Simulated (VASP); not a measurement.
# SnO (P4/nmm) in VASP: further runs

Aim: see how the results for SnO move with the level of theory and the settings. Levels: LDA, PBEsol, RPBE, r2SCAN+D4. Tasks: single point.

Program: VASP 6.6.1. These are calculated values, not measurements. Logs are shortened: lines on timing, memory, paths and dates and some standing lists are left out, and cuts for length are marked.

## (1) The cell of the first run

The structure is tetragonal, space group P4/nmm (No. 129). The conventional cell has a = 3.764 Å, b = 3.764 Å, c = 4.654 Å, α = 90.00°, β = 90.00°, γ = 90.00°. Within 2.9 Å of Sn (site symmetry 4mm) lie 4 O at 2.20 Å. O (site symmetry -4m2) has 4 Sn at 2.20 Å and 4 O at 2.66 Å within 2.9 Å.

## (2) Single point, LDA

Input file INCAR:

```
SYSTEM = SnO
PREC = Accurate
ENCUT = 520
EDIFF = 1E-7
ISMEAR = 1
SIGMA = 0.01
LREAL = .FALSE.
LASPH = .TRUE.
NELM = 100
ALGO = Normal
ISIF = 2
LWAVE = .FALSE.
LCHARG = .TRUE.
LELF = .TRUE.
LVHAR = .TRUE.
NBANDS = 28
```

Input file KPOINTS:

```
regular mesh
0
G
  6 6 6
  0 0 0
```

Input file POSCAR:

```
SnO
1.0
    3.7640669447      0.0000000000      0.0000000000
    0.0000000000      3.7640669447      0.0000000000
    0.0000000000      0.0000000000      4.6542138971
Sn O
2 2
Direct
    0.5000000000      0.0000000000      0.2463516183
    0.0000000000      0.5000000000      0.7536483817
    0.0000000000      0.0000000000      0.0000000000
    0.5000000000      0.5000000000      0.0000000000
```

Potentials or basis: VASP PAW LDA potentials, release 64 (Sn_d, O).

On the command line:

```
cat potpaw_LDA.64/Sn_d/POTCAR potpaw_LDA.64/O/POTCAR > POTCAR
mpirun -np 1 vasp_std > vasp.out
```

OUTCAR:

```text
SYSTEM = SnO
   PREC = Accurate
   ENCUT = 520
   EDIFF = 1E-7
   ISMEAR = 1
   LREAL = .FALSE.
   LASPH = .TRUE.
   NELM = 100
   ISIF = 2

 ion  position               nearest neighbor table
   1  0.500  0.000  0.246-   3 2.20   4 2.20   4 2.20   3 2.20   2 3.51   2 3.51   2 3.51   2 3.51
                             2 3.56   2 3.56   2 3.56   2 3.56
   2  0.000  0.500  0.754-   3 2.20   4 2.20   3 2.20   4 2.20   1 3.51   1 3.51   1 3.51   1 3.51
                             1 3.56   1 3.56   1 3.56   1 3.56
   3  0.000  0.000  0.000-   1 2.20   2 2.20   2 2.20   1 2.20
   4  0.500  0.500  0.000-   1 2.20   2 2.20   1 2.20   2 2.20

  LATTYP: Found a simple tetragonal cell.
 ALAT       =     3.7640669447
 C/A-ratio  =     1.2364854200

  Lattice vectors:

 A1 = (   3.7640669447,   0.0000000000,   0.0000000000)
 A2 = (   0.0000000000,   3.7640669447,   0.0000000000)
 A3 = (   0.0000000000,   0.0000000000,   4.6542138971)

Analysis of symmetry for initial positions (statically):
=====================================================================
 Subroutine PRICEL returns:
 Original cell was already a primitive cell.

 Routine SETGRP: Setting up the symmetry group for a
 simple tetragonal supercell.

 Subroutine GETGRP returns: Found 16 space group operations
 (whereof  8 operations were pure point group operations)
 out of a pool of 16 trial point group operations.

The static configuration has the point symmetry D_2d.
 The point group associated with its full space group is D_4h.

Analysis of symmetry for dynamics (positions and initial velocities):
=====================================================================
 Subroutine PRICEL returns:
 Original cell was already a primitive cell.

 Routine SETGRP: Setting up the symmetry group for a
 simple tetragonal supercell.

 Subroutine GETGRP returns: Found 16 space group operations
 (whereof  8 operations were pure point group operations)
 out of a pool of 16 trial point group operations.

The dynamic configuration has the point symmetry D_2d.
 The point group associated with its full space group is D_4h.

 Subroutine INISYM returns: Found 16 space group operations
 (whereof  8 operations are pure point group operations),
 and found     1 'primitive' translations

----------------------------------------------------------------------------------------

                                     Primitive cell

  volume of cell :      65.9418

[... 93 lines left out ...]
   LREAL  =      F    real-space projection
   EDIFFG = 0.1E-05   stopping-criterion for IOM
   NSW    =      0    number of steps for IOM
   IBRION =     -1    ionic relax: 0-MD 1-quasi-New 2-CG
   NFREE  =      0    steps in history (QN), initial steepest desc. (CG)
   ISIF   =      2    stress and relaxation
   ISYM   =      2    0-nonsym 1-usesym 2-fastsym
   POTIM  = 0.5000    time-step for ionic-motion
   TEBEG  =    0.0;   TEEND  =   0.0 temperature during run
   PSTRESS=    0.0 pullay stress
   NELECT =      40.0000    total number of electrons
   NUPDOWN=      -1.0000    fix difference up-down
   EMIN   =  10.00;   EMAX   =-10.00  energy-range for DOS
   EFERMI =   0.00;   METHOD = LEGACY
   ISMEAR =     1;   SIGMA  =   0.01  broadening in eV -4-tet -1-fermi 0-gaus
   EFERMI_NEDOS =   21; number of points for ismear=-14 and -15
   IALGO  =     38    algorithm
   IMIX   =      4    mixing-type and parameters
     AMIX     =   0.40;   BMIX     =  1.00
     AMIX_MAG =   1.60;   BMIX_MAG =  1.00
  volume/ion in A,a.u.               =      16.49       111.25
  Fermi-wavevector in a.u.,A,eV,Ry     =   1.385823  2.618826 26.130069  1.920506
  Thomas-Fermi vector in A             =   2.510197
   LORBIT       =      0    0 simple, 1 ext, 2 COOP (PROOUT), +10 PAW based schemes
   GGA     = CA    functional components
   LHFCALC =     F    Hartree Fock is set to
   AEXX    =    0.0000 exact exchange contribution
   IVDW    =     0    specifies the selected vdW correction
   LEPSILON=     F    determine dielectric tensor
   LRPA    =     F    only Hartree local field effects (RPA)
 non-spin polarized calculation
 Methfessel and Paxton  Order N= 1 SIGMA  =   0.01
  energy-cutoff  :      520.00
  volume of cell :       65.94
 maximum number of plane-waves:      1806
 NGX is ok and might be reduce to    28

 number of electron      40.0000013 magnetization

 Free energy of the ion-electron system (eV)
  ---------------------------------------------------
  ext. energy  EPLUGINS =         0.00000000
  ---------------------------------------------------
  free energy    TOTEN  =       -25.73232385 eV

  energy without entropy =      -25.73228564  energy(sigma->0) =      -25.73231111

 E-fermi :   7.5706     XC(G=0): -11.0016

 val. band max:        7.5674617544   @ k =   0.1667   0.0000   0.0000
 cond. band min:       7.6333437562   @ k =   0.0000   0.0000   0.0000
 fundamental gap:      0.0658820018
 Fermi energy:         7.5705771842

 k-point     1 :       0.0000    0.0000    0.0000
  band No.  band energies     occupation
      1     -14.4009      2.00000
      2     -13.9315      2.00000
      3     -13.9315      2.00000
      4     -13.9126      2.00000
      5     -13.8685      2.00000
      6     -13.8619      2.00000
[... 733 lines left out ...]
     27      16.8028      0.00000
     28      16.8028      0.00000

 [... further k-points ...]

------------------------ aborting loop because EDIFF is reached ----------------------------------------

  FORCE on cell =-STRESS in cart. coord.  units (eV):
  Direction    XX          YY          ZZ          XY          YZ          ZX
  --------------------------------------------------------------------------------------
  -------------------------------------------------------------------------------------
  Total        0.1479916      0.1479916      0.1569902      0.0000000     -0.0000000      0.0000000
  in kB        3.5957256      3.5957256      3.8143646      0.0000000     -0.0000000      0.0000000
  external PRESSURE =       3.6686052 kB  Pullay stress =       0.0000000 kB

 VOLUME and BASIS-vectors are now :
 -----------------------------------------------------------------------------
  energy-cutoff  :      520.00
  volume of cell :       65.94
      direct lattice vectors                 reciprocal lattice vectors
     3.764066945  0.000000000  0.000000000     0.265670089  0.000000000  0.000000000
     0.000000000  3.764066945  0.000000000     0.000000000  0.265670089  0.000000000
     0.000000000  0.000000000  4.654213897     0.000000000  0.000000000  0.214859055

 POSITION                                       TOTAL-FORCE (eV/Angst)
 -----------------------------------------------------------------------------------
      1.88203      0.00000      1.14657        -0.000000      0.000000      0.112627
      0.00000      1.88203      3.50764         0.000000      0.000000     -0.112627
      0.00000      0.00000      0.00000        -0.000000     -0.000000      0.000000
      1.88203      1.88203      0.00000        -0.000000      0.000000      0.000000
 -----------------------------------------------------------------------------------
    total drift:                                0.000000      0.000000     -0.000000

  FREE ENERGIE OF THE ION-ELECTRON SYSTEM (eV)
  ---------------------------------------------------
  free  energy   TOTEN  =       -25.7323238464 eV

  energy  without entropy=      -25.7322856414  energy(sigma->0) =      -25.73231111
```

Run time: 73 s. Hardware: 1 thread of Intel Xeon Platinum 8259CL at 2.50GHz (Skylake/Cascade Lake), shared host; peak memory 0.18 GiB.

Results:

```yaml
Free_energy: -25.7323 eV
Pressure: 0.4 GPa
Largest_force: 0.113 eV/Å
Band_gap_on_the_k_mesh: zero (bands 20 and 21 overlap by 0.22 eV)
```

Forces on the atoms (eV/Å):
```
Sn   0.000  0.000  0.113
Sn   0.000  0.000 -0.113
O    0.000  0.000  0.000
O    0.000  0.000  0.000
```

Levels at points of the mesh, in eV from the Fermi level:
```csv
k point,band 18,band 19,band 20,band 21,band 22,band 23
"(0.00, 0.00, 0.00)",-3.28,-3.28,0.06,2.35,4.57,4.57
"(0.50, 0.00, 0.00)",-5.04,-2.87,-2.87,3.42,3.42,5.92
"(0.50, 0.50, 0.00)",-2.59,-1.89,-1.89,-0.16,-0.16,4.49
"(0.00, 0.00, 0.50)",-3.30,-2.72,-2.26,1.60,2.69,2.69
"(0.50, 0.00, 0.50)",-4.99,-1.76,-1.76,2.82,2.82,5.32
"(0.50, 0.50, 0.50)",-2.88,-2.59,-2.59,2.29,2.29,4.41
```

Caveat: semilocal functionals underestimate gaps, and a narrow one can read as zero; spin-orbit coupling is left out, which moves the levels of the heavy elements.

## (3) Single point, PBEsol

This run uses another cell than the first one, of 17.14 Å³/atom.

Input file INCAR:

```
SYSTEM = SnO
  PREC = Accurate
  ENCUT = 520
  EDIFF = 1E-6
  ISMEAR = 1
  SIGMA = 0.01
  LREAL = .False.
  LASPH = .True.
  NELM = 80
  ALGO = Normal
  ISIF = 2
  LWAVE = .False.
  LCHARG = .False.
  GGA = PS
  NBANDS = 28
```

Input file KPOINTS:

```
Automatic mesh
0
Gamma
  6 6 6
  0 0 0
```

Input file POSCAR:

```
SnO
1.0
    3.8010998688      0.0000000000      0.0000000000
    0.0000000000      3.8010998688      0.0000000000
    0.0000000000      0.0000000000      4.7449351153
Sn O
2 2
Direct
    0.5000000000      0.0000000000      0.2433920591
    0.0000000000      0.5000000000      0.7566079409
    0.0000000000      0.0000000000      0.0000000000
    0.5000000000      0.5000000000      0.0000000000
```

Potentials or basis: VASP PAW PBE potentials, release 64 (Sn_d, O).

On the command line:

```
cat potpaw_PBE.64/Sn_d/POTCAR potpaw_PBE.64/O/POTCAR > POTCAR
mpirun -np 1 vasp_std > vasp.out
```

It took 70 s on 1 thread of Intel Xeon Platinum 8259CL at 2.50GHz (Skylake/Cascade Lake), shared host; peak memory 0.2 GiB.

Results (log left out):

```
Free energy            : -24.2146 eV
Pressure               : 0.2 GPa
Largest force          : 0.089 eV/Å
Band gap on the k mesh : zero (bands 20 and 21 overlap by 0.12 eV)
```

Forces on the atoms (eV/Å):
```
Sn   0.000  0.000  0.089
Sn   0.000  0.000 -0.089
O    0.000  0.000  0.000
O    0.000  0.000  0.000
```

Levels at points of the mesh, in eV from the Fermi level:
```csv
k point,band 18,band 19,band 20,band 21,band 22,band 23
"(0.00, 0.00, 0.00)",-3.12,-3.12,0.07,2.21,4.61,4.61
"(0.50, 0.00, 0.00)",-4.83,-2.73,-2.73,3.33,3.33,5.91
"(0.50, 0.50, 0.00)",-2.45,-1.83,-1.83,-0.05,-0.05,4.47
"(0.00, 0.00, 0.50)",-3.14,-2.91,-2.15,1.67,2.83,2.83
"(0.50, 0.00, 0.50)",-4.78,-1.68,-1.68,2.72,2.72,5.36
"(0.50, 0.50, 0.50)",-2.74,-2.45,-2.45,2.33,2.33,4.24
```

Caveat: semilocal functionals underestimate gaps, and a narrow one can read as zero; the PAW data sets were made with another functional, which shifts forces and pressure a little; spin-orbit coupling is left out, which moves the levels of the heavy elements.

## (4) Single point, RPBE

This run uses another cell than the first one, of 21.65 Å³/atom.

Input file INCAR:

```
PREC = Accurate ; ENCUT = 520
EDIFF = 1E-6 ; ISMEAR = 1
SIGMA = 0.01 ; LREAL = F
LASPH = T ; NELM = 100
ALGO = Normal ; ISIF = 2
LWAVE = F ; LCHARG = T
GGA = RP ; LELF = T
LVHAR = T ; NBANDS = 28
```

Input file KPOINTS:

```
regular mesh
0
Gamma
  6 6 6
```

Input file POSCAR:

```
SnO
1.0
    3.9124404864      0.0000000000      0.0000000000
    0.0000000000      3.9124404864      0.0000000000
    0.0000000000      0.0000000000      5.6574303399
Sn O
2 2
Direct
    0.5000000000      0.0000000000      0.2060347381
    0.0000000000      0.5000000000      0.7939652619
    0.0000000000      0.0000000000      0.0000000000
    0.5000000000      0.5000000000      0.0000000000
```

Potentials or basis: VASP PAW PBE potentials, release 64 (Sn_d, O).

On the command line:

```
cat potpaw_PBE.64/Sn_d/POTCAR potpaw_PBE.64/O/POTCAR > POTCAR
mpirun -np 1 vasp_std > vasp.out
```

OUTCAR:

```text
PREC = Accurate
   ENCUT = 520
   EDIFF = 1E-6
   ISMEAR = 1
   LREAL = F
   LASPH = T
   NELM = 100
   ISIF = 2
   GGA = RP

 ion  position               nearest neighbor table
   1  0.500  0.000  0.206-   3 2.28   4 2.28   4 2.28   3 2.28   2 3.62   2 3.62   2 3.62   2 3.62

   2  0.000  0.500  0.794-   3 2.28   4 2.28   3 2.28   4 2.28   1 3.62   1 3.62   1 3.62   1 3.62

   3  0.000  0.000  0.000-   1 2.28   2 2.28   2 2.28   1 2.28
[... 948 lines left out ...]
  FORCE on cell =-STRESS in cart. coord.  units (eV):
  Direction    XX          YY          ZZ          XY          YZ          ZX
  --------------------------------------------------------------------------------------
  -------------------------------------------------------------------------------------
  Total        0.0853803      0.0853803      0.1166231      0.0000000     -0.0000000      0.0000000
  in kB        1.5796242      1.5796242      2.1576472      0.0000000     -0.0000000      0.0000000
  external PRESSURE =       1.7722986 kB  Pullay stress =       0.0000000 kB

 VOLUME and BASIS-vectors are now :
 -----------------------------------------------------------------------------
  energy-cutoff  :      520.00
  volume of cell :       86.60
      direct lattice vectors                 reciprocal lattice vectors
     3.912440486  0.000000000  0.000000000     0.255594942  0.000000000  0.000000000
     0.000000000  3.912440486  0.000000000     0.000000000  0.255594942  0.000000000
     0.000000000  0.000000000  5.657430340     0.000000000  0.000000000  0.176758694

 POSITION                                       TOTAL-FORCE (eV/Angst)
 -----------------------------------------------------------------------------------
      1.95622      0.00000      1.16563         0.000000      0.000000      0.074940
      0.00000      1.95622      4.49180        -0.000000      0.000000     -0.074940
      0.00000      0.00000      0.00000        -0.000000      0.000000      0.000000
      1.95622      1.95622      0.00000        -0.000000     -0.000000      0.000000
 -----------------------------------------------------------------------------------
    total drift:                                0.000000      0.000000      0.000000

  FREE ENERGIE OF THE ION-ELECTRON SYSTEM (eV)
  ---------------------------------------------------
  free  energy   TOTEN  =       -21.2825214284 eV

  energy  without entropy=      -21.2825214284  energy(sigma->0) =      -21.28252143
```

Run time: 1.7 min. Hardware: 1 thread of Intel Xeon Platinum 8259CL at 2.50GHz (Skylake/Cascade Lake), shared host; peak memory 0.22 GiB.

What came out:

- Free energy: -21.2825 eV
- Pressure: 0.2 GPa
- Largest force: 0.075 eV/Å
- Band gap on the k mesh: 1.39 eV (least direct gap 1.79 eV)

Forces in eV/Å, atoms in the order of the input:
```
Sn   0.000  0.000  0.075
Sn   0.000  0.000 -0.075
O    0.000  0.000  0.000
O    0.000  0.000  0.000
```

Caveat: the PAW data sets were made with another functional, which shifts forces and pressure a little; spin-orbit coupling is left out, which moves the levels of the heavy elements.

(Continued in part 2 of 2.)

The gap in the log of VASP goes by the Fermi energy; the results here count the filled bands.